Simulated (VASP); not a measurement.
# Cd (P6_3/mmc) in VASP: further runs

The runs below take Cd through single point, with PBE.

All numbers are computed with VASP 6.6.1; they aren't measurements. Logs are shortened: lines on timing, memory, paths and dates and some standing lists are left out, and cuts for length are marked.

## (1) The cell of the first run

The structure is hexagonal, space group P6_3/mmc (No. 194). Conventional cell: a = 2.727 Å, b = 2.727 Å, c = 4.414 Å, α = 90.00°, β = 90.00°, γ = 120.00°. Within 3.6 Å of Cd (site symmetry -6m2) lie 12 Cd at 2.71 to 2.73 Å.

## (2) Single point, PBE

INCAR reads:

```
SYSTEM = Cd
PREC = Accurate
ENCUT = 520
EDIFF = 1E-6
ISMEAR = 0
SIGMA = 0.1
LREAL = .False.
LASPH = .True.
NELM = 80
ALGO = Fast
ISIF = 2
LWAVE = .False.
LCHARG = .False.
GGA = PE
NBANDS = 19
```

KPOINTS reads:

```
Automatic mesh
0
Gamma
  6 6 4
  0 0 0
```

POSCAR reads:

```
Cd
1.0
    2.7272212630      0.0000000000      0.0000000000
   -1.3636106315      2.3618428955      0.0000000000
    0.0000000000      0.0000000000      4.4135733510
Cd
2
Direct
    0.3333333333      0.6666666667      0.2500000000
    0.6666666667      0.3333333333      0.7500000000
```

Potentials or basis: VASP PAW PBE potentials, release 64 (Cd).

On the command line:

```
$ cat potpaw_PBE.64/Cd/POTCAR > POTCAR
$ mpirun -np 1 vasp_std > vasp.out
```

OUTCAR:

```text
SYSTEM = Cd
   PREC = Accurate
   ENCUT = 520
   EDIFF = 1E-6
   ISMEAR = 0
   LREAL = .False.
   LASPH = .True.
   NELM = 80
   ISIF = 2
   GGA = PE

 ion  position               nearest neighbor table
   1  0.333  0.667  0.250-   2 2.71   2 2.71   2 2.71   2 2.71   2 2.71   2 2.71
   2  0.667  0.333  0.750-   1 2.71   1 2.71   1 2.71   1 2.71   1 2.71   1 2.71

  LATTYP: Found a hexagonal cell.
 ALAT       =     2.7272212630
 C/A-ratio  =     1.6183407672

  Lattice vectors:

 A1 = (   2.7272212630,   0.0000000000,   0.0000000000)
 A2 = (  -1.3636106315,   2.3618428955,   0.0000000000)
 A3 = (   0.0000000000,   0.0000000000,   4.4135733510)

Analysis of symmetry for initial positions (statically):
=====================================================================
 Subroutine PRICEL returns:
 Original cell was already a primitive cell.

 Routine SETGRP: Setting up the symmetry group for a
 hexagonal supercell.

 Subroutine GETGRP returns: Found 24 space group operations
 (whereof 12 operations were pure point group operations)
 out of a pool of 24 trial point group operations.

The static configuration has the point symmetry D_3d.
 The point group associated with its full space group is D_6h.

Analysis of symmetry for dynamics (positions and initial velocities):
=====================================================================
 Subroutine PRICEL returns:
 Original cell was already a primitive cell.

 Routine SETGRP: Setting up the symmetry group for a
 hexagonal supercell.

 Subroutine GETGRP returns: Found 24 space group operations
 (whereof 12 operations were pure point group operations)
 out of a pool of 24 trial point group operations.

The dynamic configuration has the point symmetry D_3d.
 The point group associated with its full space group is D_6h.

 Subroutine INISYM returns: Found 24 space group operations
 (whereof 12 operations are pure point group operations),
 and found     1 'primitive' translations

----------------------------------------------------------------------------------------

                                     Primitive cell

  volume of cell :      28.4290

  direct lattice vectors                    reciprocal lattice vectors
     2.727221263  0.000000000  0.000000000     0.366673586  0.211699094  0.000000000
    -1.363610632  2.361842896  0.000000000     0.000000000  0.423398187  0.000000000
     0.000000000  0.000000000  4.413573351     0.000000000  0.000000000  0.226573781

  length of vectors
     2.727221263  2.727221263  4.413573351     0.423398187  0.423398187  0.226573781

  position of ions in fractional coordinates (direct lattice)
     0.333333333  0.666666667  0.250000000
     0.666666667  0.333333333  0.750000000

  ion indices of the primitive-cell ions
   primitive index   ion index
                 1           1
                 2           2

----------------------------------------------------------------------------------------

 KPOINTS: Automatic mesh

Automatic generation of k-mesh.
 Grid dimensions read from file:
 generate k-points for:    6    6    4

 Generating k-lattice:

  Cartesian coordinates                     Fractional coordinates (reciprocal lattice)
     0.061112264  0.035283182  0.000000000     0.166666667  0.000000000  0.000000000
     0.000000000  0.070566365  0.000000000     0.000000000  0.166666667  0.000000000
     0.000000000  0.000000000  0.056643445     0.000000000  0.000000000  0.250000000

  Length of vectors
     0.070566365  0.070566365  0.056643445

  Shift w.r.t. Gamma in fractional coordinates (k-lattice)
     0.000000000  0.000000000  0.000000000

 Subroutine IBZKPT returns following result:
 ===========================================

 Found     21 irreducible k-points:

 Following reciprocal coordinates:
            Coordinates               Weight
  0.000000  0.000000  0.000000      1.000000
  0.166667  0.000000  0.000000      6.000000
  0.333333  0.000000  0.000000      6.000000
  0.500000  0.000000  0.000000      3.000000
  0.166667  0.166667  0.000000      6.000000
  0.333333  0.166667  0.000000     12.000000
[... 13 lines left out ...]
  0.333333  0.166667  0.500000     12.000000
  0.333333  0.333333  0.500000      2.000000
   k-points           NKPTS =     21   k-points in BZ     NKDIM =     21   number of bands    NBANDS=     19
   number of dos      NEDOS =    301   number of ions     NIONS =      2
   total plane-waves  NPLWV =  14400
   dimension x,y,z NGX =    20 NGY =   20 NGZ =   36
   dimension x,y,z NGXF=    40 NGYF=   40 NGZF=   72
   ions per type =               2
   NGX,Y,Z   is equivalent  to a cutoff of  12.19, 12.19, 13.56 a.u.
   NGXF,Y,Z  is equivalent  to a cutoff of  24.38, 24.38, 27.12 a.u.
 SYSTEM =  Cd
   PREC   = accura    normal or accurate (medium, high low for compatibility)
   ISTART =      0    job   : 0-new  1-cont  2-samecut
   ICHARG =      2    charge: 1-file 2-atom 10-const
   ISPIN  =      1    spin polarized calculation?
   LNONCOLLINEAR =      F non collinear calculations
   LSORBIT =      F    spin-orbit coupling
   LASPH  =      T    aspherical Exc in radial PAW
   ENCUT  =  520.0 eV  38.22 Ry    6.18 a.u.   5.07  5.07  8.21*2*pi/ulx,y,z
   NELM   =     80;   NELMIN=  2; NELMDL= -5     # of ELM steps
   EDIFF  = 0.1E-05   stopping-criterion for ELM
   LREAL  =      F    real-space projection
   EDIFFG = 0.1E-04   stopping-criterion for IOM
   NSW    =      0    number of steps for IOM
   IBRION =     -1    ionic relax: 0-MD 1-quasi-New 2-CG
   NFREE  =      0    steps in history (QN), initial steepest desc. (CG)
   ISIF   =      2    stress and relaxation
   ISYM   =      2    0-nonsym 1-usesym 2-fastsym
   POTIM  = 0.5000    time-step for ionic-motion
   TEBEG  =    0.0;   TEEND  =   0.0 temperature during run
   PSTRESS=    0.0 pullay stress
   NELECT =      24.0000    total number of electrons
   NUPDOWN=      -1.0000    fix difference up-down
   EMIN   =  10.00;   EMAX   =-10.00  energy-range for DOS
   EFERMI =   0.00;   METHOD = LEGACY
   ISMEAR =     0;   SIGMA  =   0.10  broadening in eV -4-tet -1-fermi 0-gaus
   EFERMI_NEDOS =   21; number of points for ismear=-14 and -15
   IALGO  =     68    algorithm
   IMIX   =      4    mixing-type and parameters
     AMIX     =   0.40;   BMIX     =  1.00
     AMIX_MAG =   1.60;   BMIX_MAG =  1.00
  volume/ion in A,a.u.               =      14.21        95.92
  Fermi-wavevector in a.u.,A,eV,Ry     =   1.547241  2.923862 32.571737  2.393955
  Thomas-Fermi vector in A             =   2.652363
   LORBIT       =      0    0 simple, 1 ext, 2 COOP (PROOUT), +10 PAW based schemes
   GGA     = PE    functional components
   LHFCALC =     F    Hartree Fock is set to
   AEXX    =    0.0000 exact exchange contribution
   IVDW    =     0    specifies the selected vdW correction
   LEPSILON=     F    determine dielectric tensor
   LRPA    =     F    only Hartree local field effects (RPA)
 non-spin polarized calculation
 RMM-DIIS sequential band-by-band and
 Gauss-broadening in eV      SIGMA  =   0.10
  energy-cutoff  :      520.00
  volume of cell :       28.43
 maximum number of plane-waves:       780
   NGX = 11   NGY = 11   NGZ = 17

 number of electron      23.9999994 magnetization

 Free energy of the ion-electron system (eV)
  ---------------------------------------------------
  ext. energy  EPLUGINS =         0.00000000
  ---------------------------------------------------
  free energy    TOTEN  =         1.13065508 eV

  energy without entropy =        1.13538649  energy(sigma->0) =        1.13302079

 E-fermi :   7.0924     XC(G=0): -13.4604

 val. band max:        7.0611198329   @ k =   0.1667   0.0000   0.0000
 cond. band min:       7.2045370480   @ k =   0.3333   0.3333   0.5000
 fundamental gap:      0.1434172150
 Fermi energy:         7.0924305266

 k-point     1 :       0.0000    0.0000    0.0000
  band No.  band energies     occupation
      1      -5.8486      2.00000
      2      -5.5326      2.00000
      3      -4.0574      2.00000
      4      -3.9845      2.00000
      5      -3.9845      2.00000
      6      -3.7309      2.00000
[... 11 lines left out ...]
     18      23.9694      0.00000
     19      25.9336      0.00000

 k-point     2 :       0.1667    0.0000    0.0000
  band No.  band energies     occupation
      1      -5.2250      2.00000
      2      -5.0995      2.00000
      3      -4.3103      2.00000
      4      -3.8417      2.00000
      5      -3.8242      2.00000
      6      -3.6224      2.00000
[... 11 lines left out ...]
     18      24.3263      0.00000
     19      25.1802      0.00000

 k-point     3 :       0.3333    0.0000    0.0000
  band No.  band energies     occupation
      1      -5.4030      2.00000
      2      -4.9029      2.00000
      3      -4.8126      2.00000
      4      -3.9744      2.00000
      5      -3.7075      2.00000
      6      -3.4717      2.00000
[... 11 lines left out ...]
     18      22.0025      0.00000
     19      22.5256      0.00000

 k-point     4 :       0.5000    0.0000    0.0000
  band No.  band energies     occupation
      1      -5.6509      2.00000
      2      -5.2401      2.00000
      3      -5.0755      2.00000
      4      -4.1287      2.00000
      5      -3.6335      2.00000
      6      -3.4459      2.00000
[... 11 lines left out ...]
     18      21.5517      0.00000
     19      21.9341      0.00000

 k-point     5 :       0.1667    0.1667    0.0000
  band No.  band energies     occupation
      1      -4.8853      2.00000
      2      -4.7659      2.00000
      3      -4.5003      2.00000
      4      -4.1068      2.00000
      5      -4.0125      2.00000
      6      -3.7778      2.00000
[... 11 lines left out ...]
     18      21.9510      0.00000
     19      22.0309      0.00000
[... 268 lines left out ...]
      2      -5.4482      2.00000
      3      -4.9166      2.00000
      4      -4.9166      2.00000
      5      -3.2062      2.00000
      6      -3.2062      2.00000
[... 11 lines left out ...]
     18      19.4129      0.00000
     19      21.9519      0.00000

 k-point    19 :       0.1667    0.1667    0.5000
  band No.  band energies     occupation
      1      -4.8673      2.00000
      2      -4.8673      2.00000
      3      -4.1704      2.00000
      4      -4.1704      2.00000
      5      -3.9215      2.00000
      6      -3.9215      2.00000
[... 11 lines left out ...]
     18      17.6344      0.00000
     19      26.9965      0.00000

 k-point    20 :       0.3333    0.1667    0.5000
  band No.  band energies     occupation
      1      -5.1305      2.00000
      2      -5.1305      2.00000
      3      -4.5766      2.00000
      4      -4.5766      2.00000
      5      -3.5136      2.00000
      6      -3.5136      2.00000
[... 11 lines left out ...]
     18      19.7413      0.00000
     19      25.5500      0.00000

 k-point    21 :       0.3333    0.3333    0.5000
  band No.  band energies     occupation
      1      -4.8609      2.00000
      2      -4.8609      2.00000
      3      -4.3332      2.00000
      4      -4.3332      2.00000
      5      -3.7547      2.00000
      6      -3.7547      2.00000
[... 11 lines left out ...]
     18      22.2360      0.00000
     19      23.4305      0.00000

------------------------ aborting loop because EDIFF is reached ----------------------------------------

  FORCE on cell =-STRESS in cart. coord.  units (eV):
  Direction    XX          YY          ZZ          XY          YZ          ZX
  --------------------------------------------------------------------------------------
  -------------------------------------------------------------------------------------
  Total       14.2433098     14.2433098     13.4369160      0.0000000     -0.0000000      0.0000000
  in kB      802.7120317    802.7120317    757.2659945      0.0000000     -0.0000000      0.0000000
  external PRESSURE =     787.5633526 kB  Pullay stress =       0.0000000 kB

 VOLUME and BASIS-vectors are now :
 -----------------------------------------------------------------------------
  energy-cutoff  :      520.00
  volume of cell :       28.43
      direct lattice vectors                 reciprocal lattice vectors
     2.727221263  0.000000000  0.000000000     0.366673586  0.211699094  0.000000000
    -1.363610632  2.361842896  0.000000000     0.000000000  0.423398187  0.000000000
     0.000000000  0.000000000  4.413573351     0.000000000  0.000000000  0.226573781

 POSITION                                       TOTAL-FORCE (eV/Angst)
 -----------------------------------------------------------------------------------
     -0.00000      1.57456      1.10339        -0.000000      0.000000      0.000000
      1.36361      0.78728      3.31018         0.000000     -0.000000      0.000000
 -----------------------------------------------------------------------------------
    total drift:                               -0.000000      0.000000      0.000000

  FREE ENERGIE OF THE ION-ELECTRON SYSTEM (eV)
  ---------------------------------------------------
  free  energy   TOTEN  =         1.1306550839 eV

  energy  without entropy=        1.1353864898  energy(sigma->0) =        1.13302079
```

Run time: 4.4 s. Hardware: 1 thread of Intel Xeon 6975P-C (Granite Rapids), shared host; peak memory 0.14 GiB.

What came out:

| Quantity | Value |
| --- | --- |
| Free energy | 1.1307 eV |
| Pressure | 78.8 GPa |
| Band gap on the k mesh | zero (band 12 reaches 7.84 eV, above the bottom of band 13 at 6.21 eV) |

Caveat: the k points lie up to 0.44 Å⁻¹ apart.

## (3) Single point, PBE

This run uses another cell than the first one, of 22.83 Å³/atom, 1.606 times its volume.

INCAR reads:

```
SYSTEM = Cd
ALGO     = Normal         ! electronic algorithm
EDIFF    = 1E-6           ! SCF threshold, eV
ENCUT    = 520            ! plane-wave cutoff, eV
GGA      = PE             ! functional
ISIF     = 2              ! what is computed and relaxed
ISMEAR   = 0              ! smearing method
LASPH    = .True.         ! aspherical terms in the spheres
LCHARG   = .True.         ! write CHGCAR
LELF     = .True.         ! ELF
LREAL    = .False.        ! projectors in reciprocal space
LVHAR    = .True.       
LWAVE    = .False.        ! write WAVECAR
NBANDS   = 19             ! bands
NELM     = 100            ! most SCF steps
PREC     = Accurate       ! precision mode
SIGMA    = 0.1            ! smearing width, eV
```

KPOINTS reads:

```
k-points
0
Gamma
  12 12 4
  0 0 0
```

POSCAR reads:

```
Cd
1.0
    3.0225195966      0.0000000000      0.0000000000
   -1.5112597983      2.6175787541      0.0000000000
    0.0000000000      0.0000000000      5.7718564842
Cd
2
Direct
    0.3333333333      0.6666666667      0.2500000000
    0.6666666667      0.3333333333      0.7500000000
```

Potentials or basis: VASP PAW PBE potentials, release 64 (Cd).

On the command line:

```
$ cat potpaw_PBE.64/Cd/POTCAR > POTCAR
$ mpirun -np 1 vasp_std > vasp.out
```

Run time: 12 s. Hardware: 1 thread of Intel Xeon 6975P-C (Granite Rapids), shared host; peak memory 0.18 GiB.

It converged, with:

```yaml
Free_energy: -1.5004 eV
Pressure: 0.3 GPa
Band_gap_on_the_k_mesh: zero (band 12 reaches 3.68 eV, above the bottom of band 13 at -0.24 eV)
```

Levels at points of the mesh, in eV from the Fermi level:
```tsv
k point	band 9	band 10	band 11	band 12	band 13	band 14	band 15	band 16
(0.00, 0.00, 0.00)	-8.58	-8.54	-8.54	-3.29	-2.92	9.82	13.93	14.23
(0.50, 0.00, 0.00)	-8.29	-8.27	-2.25	-1.87	1.72	2.73	2.89	4.98
(0.00, 0.00, 0.50)	-8.63	-8.63	-7.19	-7.19	3.28	3.28	14.54	14.54
(0.50, 0.00, 0.50)	-8.28	-8.28	-1.47	-1.47	-0.11	-0.11	7.60	7.60
```
